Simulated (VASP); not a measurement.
# Ti in VASP: notebook

The runs below take Ti through single point, relaxation of the atoms, with PBEsol.

Program: VASP 6.6.1. These are calculated values, not measurements. Logs are shortened: lines on timing, memory, paths and dates and some standing lists are left out, and cuts for length are marked.

## Step 1: The cell of the first run

The cell holds a slab with vacuum, 5 atoms: a = 2.902 Å, b = 2.902 Å, c = 25.182 Å, α = 90.00°, β = 90.00°, γ = 120.00°.

## Step 2: Single point, PBEsol

Input file INCAR:

```
SYSTEM = Ti
ALGO     = Normal         ! electronic algorithm
DIPOL    = 0.5 0.5 0.500
EDIFF    = 1E-6           ! SCF threshold, eV
ENCUT    = 520            ! plane-wave cutoff, eV
GGA      = PS             ! functional
IDIPOL   = 3            
ISIF     = 2              ! what is computed and relaxed
ISMEAR   = -1             ! smearing method
LASPH    = .TRUE.         ! aspherical terms in the spheres
LCHARG   = .FALSE.        ! write CHGCAR
LDIPOL   = .TRUE.       
LREAL    = .FALSE.        ! projectors in reciprocal space
LWAVE    = .FALSE.        ! write WAVECAR
NBANDS   = 38             ! bands
NELM     = 100            ! most SCF steps
PREC     = Accurate       ! precision mode
SIGMA    = 0.08           ! smearing width, eV
```

Input file KPOINTS:

```
k-points
0
G
  13 13 1
  0 0 0
```

Input file POSCAR:

```
Ti
1.0
    2.9016173135      0.0000000000      0.0000000000
   -1.4508086568      2.5128743056      0.0000000000
    0.0000000000      0.0000000000     25.1816000000
Ti
5
Direct
    0.0000000000      0.0000000000      0.3219622133
    0.3333333333      0.6666666667      0.4068462739
    0.0000000000      0.0000000000      0.4999855311
    0.3333333333      0.6666666667      0.5931397162
    0.0000000000      0.0000000000      0.6780662652
```

Potentials or basis: VASP PAW PBE potentials, release 64 (Ti_sv).

The run is started by

```console
$ cat potpaw_PBE.64/Ti_sv/POTCAR > POTCAR
$ mpirun -np 1 vasp_std > vasp.out
```

OUTCAR:

```text
SYSTEM = Ti
   EDIFF = 1E-6
   ENCUT = 520
   GGA = PS
   ISIF = 2
   ISMEAR = -1
   LASPH = .TRUE.
   LREAL = .FALSE.
   NELM = 100
   PREC = Accurate

 ion  position               nearest neighbor table
   1  0.000  0.000  0.322-   2 2.72   2 2.72   2 2.72
   2  0.333  0.667  0.407-   1 2.72   1 2.72   1 2.72   3 2.88   3 2.88   3 2.88
   3  0.000  0.000  0.500-   2 2.88   2 2.88   2 2.88   4 2.88   4 2.88   4 2.88
   4  0.333  0.667  0.593-   5 2.72   5 2.72   5 2.72   3 2.88   3 2.88   3 2.88
   5  0.000  0.000  0.678-   4 2.72   4 2.72   4 2.72

  LATTYP: Found a hexagonal cell.
 ALAT       =     2.9016173135
 C/A-ratio  =     8.6784704113

  Lattice vectors:

 A1 = (   2.9016173135,   0.0000000000,   0.0000000000)
 A2 = (  -1.4508086568,   2.5128743056,   0.0000000000)
 A3 = (   0.0000000000,   0.0000000000,  25.1816000000)

Analysis of symmetry for initial positions (statically):
=====================================================================
 Subroutine PRICEL returns:
 Original cell was already a primitive cell.

 Routine SETGRP: Setting up the symmetry group for a
 hexagonal supercell.

 Subroutine GETGRP returns: Found  6 space group operations
 (whereof  6 operations were pure point group operations)
 out of a pool of 24 trial point group operations.

The static configuration has the point symmetry C_3v.

Analysis of symmetry for dynamics (positions and initial velocities):
=====================================================================
 Subroutine PRICEL returns:
 Original cell was already a primitive cell.

 Routine SETGRP: Setting up the symmetry group for a
 hexagonal supercell.

 Subroutine GETGRP returns: Found  6 space group operations
 (whereof  6 operations were pure point group operations)
 out of a pool of 24 trial point group operations.

The dynamic configuration has the point symmetry C_3v.

 Subroutine INISYM returns: Found  6 space group operations
 (whereof  6 operations are pure point group operations),
 and found     1 'primitive' translations

----------------------------------------------------------------------------------------

                                     Primitive cell

  volume of cell :     183.6091

  direct lattice vectors                    reciprocal lattice vectors
     2.901617314  0.000000000  0.000000000     0.344635385  0.198975332  0.000000000
    -1.450808657  2.512874306  0.000000000     0.000000000  0.397950665  0.000000000
     0.000000000  0.000000000 25.181600000     0.000000000  0.000000000  0.039711535

  length of vectors
     2.901617314  2.901617314 25.181600000     0.397950665  0.397950665  0.039711535

  position of ions in fractional coordinates (direct lattice)
     0.000000000  0.000000000  0.321962213
     0.333333333  0.666666667  0.406846274
     0.000000000  0.000000000  0.499985531
     0.333333333  0.666666667  0.593139716
     0.000000000  0.000000000  0.678066265

  ion indices of the primitive-cell ions
   primitive index   ion index
                 1           1
                 2           2
                 3           3
                 4           4
                 5           5

----------------------------------------------------------------------------------------

 KPOINTS: k-points

Automatic generation of k-mesh.
 Grid dimensions read from file:
 generate k-points for:   13   13    1

 Generating k-lattice:

  Cartesian coordinates                     Fractional coordinates (reciprocal lattice)
     0.026510414  0.015305795  0.000000000     0.076923077 -0.000000000  0.000000000
     0.000000000  0.030611590  0.000000000     0.000000000  0.076923077  0.000000000
     0.000000000  0.000000000  0.039711535     0.000000000  0.000000000  1.000000000

  Length of vectors
     0.030611590  0.030611590  0.039711535

  Shift w.r.t. Gamma in fractional coordinates (k-lattice)
     0.000000000  0.000000000  0.000000000

 Subroutine IBZKPT returns following result:
 ===========================================

 Found     21 irreducible k-points:

 Following reciprocal coordinates:
            Coordinates               Weight
  0.000000  0.000000  0.000000      1.000000
  0.076923  0.000000  0.000000      6.000000
  0.153846  0.000000  0.000000      6.000000
  0.230769  0.000000  0.000000      6.000000
  0.307692  0.000000  0.000000      6.000000
  0.384615 -0.000000  0.000000      6.000000
[... 13 lines left out ...]
  0.384615  0.230769  0.000000      6.000000
  0.307692  0.307692  0.000000      6.000000
   k-points           NKPTS =     21   k-points in BZ     NKDIM =     21   number of bands    NBANDS=     38
   number of dos      NEDOS =    301   number of ions     NIONS =      5
   total plane-waves  NPLWV = 110592
   dimension x,y,z NGX =    24 NGY =   24 NGZ =  192
   dimension x,y,z NGXF=    48 NGYF=   48 NGZF=  384
   ions per type =               5
   NGX,Y,Z   is equivalent  to a cutoff of  13.75, 13.75, 12.68 a.u.
   NGXF,Y,Z  is equivalent  to a cutoff of  27.50, 27.50, 25.35 a.u.
 SYSTEM =  Ti
   PREC   = accura    normal or accurate (medium, high low for compatibility)
   ISTART =      0    job   : 0-new  1-cont  2-samecut
   ICHARG =      2    charge: 1-file 2-atom 10-const
   ISPIN  =      1    spin polarized calculation?
   LNONCOLLINEAR =      F non collinear calculations
   LSORBIT =      F    spin-orbit coupling
   LASPH  =      T    aspherical Exc in radial PAW
   ENCUT  =  520.0 eV  38.22 Ry    6.18 a.u.   5.40  5.40 46.82*2*pi/ulx,y,z
   NELM   =    100;   NELMIN=  2; NELMDL= -5     # of ELM steps
   EDIFF  = 0.1E-05   stopping-criterion for ELM
   LREAL  =      F    real-space projection
   EDIFFG = 0.1E-04   stopping-criterion for IOM
   NSW    =      0    number of steps for IOM
   IBRION =     -1    ionic relax: 0-MD 1-quasi-New 2-CG
   NFREE  =      0    steps in history (QN), initial steepest desc. (CG)
   ISIF   =      2    stress and relaxation
   ISYM   =      2    0-nonsym 1-usesym 2-fastsym
   POTIM  = 0.5000    time-step for ionic-motion
   TEBEG  =    0.0;   TEEND  =   0.0 temperature during run
   PSTRESS=    0.0 pullay stress
   NELECT =      60.0000    total number of electrons
   NUPDOWN=      -1.0000    fix difference up-down
   EMIN   =  10.00;   EMAX   =-10.00  energy-range for DOS
   EFERMI =   0.00;   METHOD = LEGACY
   ISMEAR =    -1;   SIGMA  =   0.08  broadening in eV -4-tet -1-fermi 0-gaus
   EFERMI_NEDOS =   21; number of points for ismear=-14 and -15
   IALGO  =     38    algorithm
   IMIX   =      4    mixing-type and parameters
     AMIX     =   0.40;   BMIX     =  1.00
     AMIX_MAG =   1.60;   BMIX_MAG =  1.00
  volume/ion in A,a.u.               =      36.72       247.81
  Fermi-wavevector in a.u.,A,eV,Ry     =   1.127614  2.130882 17.299993  1.271514
  Thomas-Fermi vector in A             =   2.264301
   LORBIT       =      0    0 simple, 1 ext, 2 COOP (PROOUT), +10 PAW based schemes
   GGA     = PS    functional components
   LHFCALC =     F    Hartree Fock is set to
   AEXX    =    0.0000 exact exchange contribution
   IVDW    =     0    specifies the selected vdW correction
   LEPSILON=     F    determine dielectric tensor
   LRPA    =     F    only Hartree local field effects (RPA)
 non-spin polarized calculation
  energy-cutoff  :      520.00
  volume of cell :      183.61
 maximum number of plane-waves:      5025
 NGX is ok and might be reduce to    24

 dipolmoment           0.000000      0.000000     -0.000002 electrons x Angstroem

 number of electron      59.9999990 magnetization

 dipolmoment           0.000000      0.000000      0.000014 electrons x Angstroem

 Free energy of the ion-electron system (eV)
  ---------------------------------------------------
  ext. energy  EPLUGINS =         0.00000000
  ---------------------------------------------------
  free energy    TOTEN  =       -39.82526203 eV

  energy without entropy =      -39.67041637  energy(sigma->0) =      -39.74783920

 E-fermi :   1.5761     XC(G=0):  -6.1707

 val. band max:        1.5701417465   @ k =   0.3077   0.0769   0.0000
 cond. band min:       1.5837348670   @ k =   0.2308   0.0000   0.0000
 fundamental gap:      0.0135931205
 Fermi energy:         1.5761103268

 k-point     1 :       0.0000    0.0000    0.0000
  band No.  band energies     occupation
      1     -55.0359      2.00000
      2     -55.0346      2.00000
      3     -54.8896      2.00000
      4     -54.7914      2.00000
      5     -54.7690      2.00000
      6     -31.6907      2.00000
[... 30 lines left out ...]
     37       2.4511      0.00004
     38       2.7129      0.00000

 k-point     2 :       0.0769    0.0000    0.0000
  band No.  band energies     occupation
      1     -55.0300      2.00000
      2     -55.0288      2.00000
      3     -54.8842      2.00000
      4     -54.7875      2.00000
      5     -54.7658      2.00000
      6     -31.6786      2.00000
[... 30 lines left out ...]
     37       2.5314      0.00001
     38       2.5828      0.00001

 k-point     3 :       0.1538    0.0000    0.0000
  band No.  band energies     occupation
      1     -55.0138      2.00000
      2     -55.0128      2.00000
      3     -54.8690      2.00000
      4     -54.7767      2.00000
      5     -54.7571      2.00000
      6     -31.6450      2.00000
[... 30 lines left out ...]
     37       2.6283      0.00000
[... 658 lines left out ...]
 k-point    20 :       0.3846    0.2308    0.0000
  band No.  band energies     occupation
      1     -54.9225      2.00000
      2     -54.9219      2.00000
      3     -54.7773      2.00000
      4     -54.7177      2.00000
      5     -54.7165      2.00000
      6     -31.5659      2.00000
[... 30 lines left out ...]
     37       3.0639      0.00000
     38       3.3797      0.00000

 k-point    21 :       0.3077    0.3077    0.0000
  band No.  band energies     occupation
      1     -54.9204      2.00000
      2     -54.9198      2.00000
      3     -54.7749      2.00000
      4     -54.7165      2.00000
      5     -54.7157      2.00000
      6     -31.5342      2.00000
[... 30 lines left out ...]
     37       3.1047      0.00000
     38       3.3819      0.00000

------------------------ aborting loop because EDIFF is reached ----------------------------------------

 vacuum level on the upper side and lower side of the slab       (xc-potential included)        -0.239        -0.242

  FORCE on cell =-STRESS in cart. coord.  units (eV):
  Direction    XX          YY          ZZ          XY          YZ          ZX
  --------------------------------------------------------------------------------------
  -------------------------------------------------------------------------------------
  Total       -0.9042082     -0.9042082     -0.1624613      0.0000000      0.0000000      0.0000000
  in kB       -7.8901418     -7.8901418     -1.4176411      0.0000000      0.0000000      0.0000000
  external PRESSURE =      -5.7326416 kB  Pullay stress =       0.0000000 kB

 VOLUME and BASIS-vectors are now :
 -----------------------------------------------------------------------------
  energy-cutoff  :      520.00
  volume of cell :      183.61
      direct lattice vectors                 reciprocal lattice vectors
     2.901617314  0.000000000  0.000000000     0.344635385  0.198975332  0.000000000
    -1.450808657  2.512874306  0.000000000     0.000000000  0.397950665  0.000000000
     0.000000000  0.000000000 25.181600000     0.000000000  0.000000000  0.039711535

 POSITION                                       TOTAL-FORCE (eV/Angst)
 -----------------------------------------------------------------------------------
      0.00000      0.00000      8.10752        -0.000000     -0.000000      0.011716
     -0.00000      1.67525     10.24504        -0.000000     -0.000000      0.003183
      0.00000      0.00000     12.59044        -0.000000      0.000000      0.001332
     -0.00000      1.67525     14.93621         0.000000     -0.000000      0.000727
      0.00000      0.00000     17.07479         0.000000     -0.000000     -0.016958
 -----------------------------------------------------------------------------------
    total drift:                                0.000001     -0.000000      0.000235

  FREE ENERGIE OF THE ION-ELECTRON SYSTEM (eV)
  ---------------------------------------------------
  free  energy   TOTEN  =       -39.8252620274 eV

  energy  without entropy=      -39.6704163653  energy(sigma->0) =      -39.74783920

 vacuum level on the upper side and lower side of the slab         5.921         5.917
```

Run time: 7 min. Hardware: 1 thread of Intel Xeon Platinum 8259CL at 2.50GHz (Skylake/Cascade Lake), shared host; peak memory 0.37 GiB.

What came out:

| Quantity | Value |
| --- | --- |
| Free energy | -39.8253 eV |
| Largest force | 0.017 eV/Å |
| Band gap on the k mesh | zero (bands 30 and 31 overlap by 1.03 eV) |

Forces on the atoms (eV/Å):
```
Ti   0.000  0.000  0.012
Ti   0.000  0.000  0.003
Ti   0.000  0.000  0.001
Ti   0.000  0.000  0.001
Ti   0.000  0.000 -0.017
```

Levels at points of the mesh, in eV from the Fermi level:
```tsv
k point	band 26	band 27	band 28	band 29	band 30	band 31	band 32	band 33	band 34	band 35
(0.00, 0.00, 0.00)	-0.27	-0.13	0.46	0.46	0.63	0.63	0.68	0.68	0.73	0.73
```

Caveat: the PAW data sets were made with another functional, which shifts forces and pressure a little.

## Step 3: Single point, PBEsol

Input file INCAR:

```
ALGO = Normal
DIPOL = 0.5 0.5 0.500
EDIFF = 1E-6
EFIELD = -0.3
ENCUT = 520
GGA = PS
IDIPOL = 3
ISIF = 2
ISMEAR = -1
LASPH = T
LCHARG = T
LDIPOL = T
LELF = T
LREAL = F
LVACPOTAV = T
LVHAR = T
LWAVE = F
NBANDS = 38
NELM = 60
PREC = Accurate
SIGMA = 0.08
```

Input file KPOINTS:

```
k-points
0
Gamma
  13 13 1
```

Input file POSCAR:

```
Ti
1.0
    2.9016173135      0.0000000000      0.0000000000
   -1.4508086568      2.5128743056      0.0000000000
    0.0000000000      0.0000000000     25.1816000000
Ti
5
Direct
    0.0000000000      0.0000000000      0.3220957446
    0.3333333333      0.6666666667      0.4070184690
    0.0000000000      0.0000000000      0.5000000363
    0.3333333333      0.6666666667      0.5929814985
    0.0000000000      0.0000000000      0.6779042514
```

Potentials or basis: VASP PAW PBE potentials, release 64 (Ti_sv).

The run is started by

```console
$ cat potpaw_PBE.64/Ti_sv/POTCAR > POTCAR
$ mpirun -np 1 vasp_std > vasp.out
```

Wall time 7 min (1 thread of Intel Xeon Platinum 8259CL at 2.50GHz (Skylake/Cascade Lake), shared host); peak memory 0.37 GiB.

Results (log left out):

```
Free energy            : -39.8497 eV
Largest force          : 0.024 eV/Å
Band gap on the k mesh : zero (bands 30 and 31 overlap by 1.03 eV)
```

Forces on the atoms (eV/Å):
```
Ti   0.000  0.000  0.005
Ti   0.000  0.000  0.000
Ti   0.000  0.000 -0.009
Ti   0.000  0.000  0.024
Ti   0.000  0.000 -0.020
```

Levels at points of the mesh, in eV from the Fermi level:
| k point | band 26 | band 27 | band 28 | band 29 | band 30 | band 31 | band 32 | band 33 | band 34 | band 35 |
| --- | --- | --- | --- | --- | --- | --- | --- | --- | --- | --- |
| (0.00, 0.00, 0.00) | -0.27 | -0.12 | 0.45 | 0.49 | 0.63 | 0.63 | 0.68 | 0.68 | 0.73 | 0.73 |

Caveat: the PAW data sets were made with another functional, which shifts forces and pressure a little.

## Step 4: Single point, PBEsol

Input file INCAR:

```
SYSTEM = Ti
ALGO = Normal ; DIPOL = 0.5 0.5 0.500
EDIFF = 1E-6 ; EFIELD = -0.3
ENCUT = 520 ; GGA = PS
IDIPOL = 3 ; ISIF = 2
ISMEAR = -1 ; LASPH = .True.
LCHARG = .False. ; LDIPOL = .True.
LREAL = .False. ; LWAVE = .False.
NBANDS = 38 ; NELM = 80
PREC = Accurate ; SIGMA = 0.08
```

Input file KPOINTS:

```
k-points
0
Gamma
  13 13 1
  0 0 0
```

POSCAR is that of step 3.

The run is started by

```console
$ cat potpaw_PBE.64/Ti_sv/POTCAR > POTCAR
$ mpirun -np 1 vasp_std > vasp.out
```

Run time: 7.6 min. Hardware: 1 thread of Intel Xeon Platinum 8259CL at 2.50GHz (Skylake/Cascade Lake), shared host; peak memory 0.37 GiB.

Results (log left out):

- Free energy: -39.8497 eV
- Largest force: 0.024 eV/Å
- Band gap on the k mesh: zero (bands 30 and 31 overlap by 1.03 eV)

Forces in eV/Å, atoms in the order of the input:
```
Ti   0.000  0.000  0.005
Ti   0.000  0.000  0.000
Ti   0.000  0.000 -0.009
Ti   0.000  0.000  0.024
Ti   0.000  0.000 -0.020
```

Levels at points of the mesh, in eV from the Fermi level:
| k point | band 27 | band 28 | band 29 | band 30 | band 31 | band 32 | band 33 | band 34 |
| --- | --- | --- | --- | --- | --- | --- | --- | --- |
| (0.00, 0.00, 0.00) | -0.12 | 0.45 | 0.49 | 0.63 | 0.63 | 0.68 | 0.68 | 0.73 |

Caveat: the PAW data sets were made with another functional, which shifts forces and pressure a little.

## Step 5: Relaxation of the atoms, PBEsol

Input file INCAR:

```
SYSTEM = Ti
ALGO = Normal ; DIPOL = 0.5 0.5 0.500
EDIFF = 1E-6 ; EDIFFG = -0.01
ENCUT = 520 ; GGA = PS
IBRION = 2 ; IDIPOL = 3
ISIF = 2 ; ISMEAR = -1
KPAR = 4 ; LASPH = .TRUE.
LCHARG = .FALSE. ; LDIPOL = .TRUE.
LREAL = .FALSE. ; LWAVE = .FALSE.
NELM = 100 ; NSW = 32
PREC = Accurate ; SIGMA = 0.08
```

Input file KPOINTS:

```
k-points
0
G
  13 13 1
  0 0 0
```

POSCAR is that of step 4.

The run is started by

```console
$ cat potpaw_PBE.64/Ti_sv/POTCAR > POTCAR
$ mpirun -np 4 vasp_std > vasp.out
```

Run time: 3.4 min. Hardware: 4 MPI ranks of Oxide Virtual Turin-like, shared host; peak memory 0.36 GiB.

Results (log left out):

| Property | Result |
| --- | --- |
| Free energy | -39.8254 eV |
| Energy gained by relaxing | 0.0 meV/atom |
| Ionic steps | 2 |
| Largest force after relaxing | 0.008 eV/Å |
| Band gap on the k mesh | zero (bands 30 and 31 overlap by 1.03 eV) |

Forces on the atoms (eV/Å):
```
Ti   0.000  0.000  0.008
Ti   0.000  0.000 -0.005
Ti   0.000  0.000  0.000
Ti   0.000  0.000  0.005
Ti   0.000  0.000 -0.008
```

Final structure:
```
CELL_PARAMETERS angstrom
2.90162 0.00000 0.00000
-1.45081 2.51287 0.00000
0.00000 0.00000 25.18160
ATOMIC_POSITIONS crystal
Ti 0.00000 0.00000 0.32212
Ti 0.33333 0.66667 0.40699
Ti 0.00000 0.00000 0.50000
Ti 0.33333 0.66667 0.59301
Ti 0.00000 0.00000 0.67788
```

Levels at points of the mesh, in eV from the Fermi level:
| k point | band 28 | band 29 | band 30 | band 31 | band 32 | band 33 |
| --- | --- | --- | --- | --- | --- | --- |
| (0.00, 0.00, 0.00) | 0.47 | 0.47 | 0.62 | 0.62 | 0.68 | 0.68 |

Caveat: the PAW data sets were made with another functional, which shifts forces and pressure a little.

## Step 6: Summary

| task | cell | electric field (eV/Å) | gap on the mesh (eV) | largest force (eV/Å) |
| --- | --- | --- | --- | --- |
| single point | as given, atomic positions A | - | none | 0.02 |
| single point | as given, atomic positions B | -0.3 eV/Å | none | 0.02 |
| relaxation of the atoms | atoms relaxed, atomic positions B | - | none | 0.01 |

Alike in all rows: level PBEsol; potentials or basis VASP PAW PBE potentials, release 64 (Ti_sv); no spin polarisation; k mesh 13 × 13 × 1; cutoff (eV) 520; smearing fermi-dirac 0.08 eV.

Caveats: the PAW data sets were made with another functional, which shifts forces and pressure a little.

Absolute energies hang on the potentials; compare differences alone.
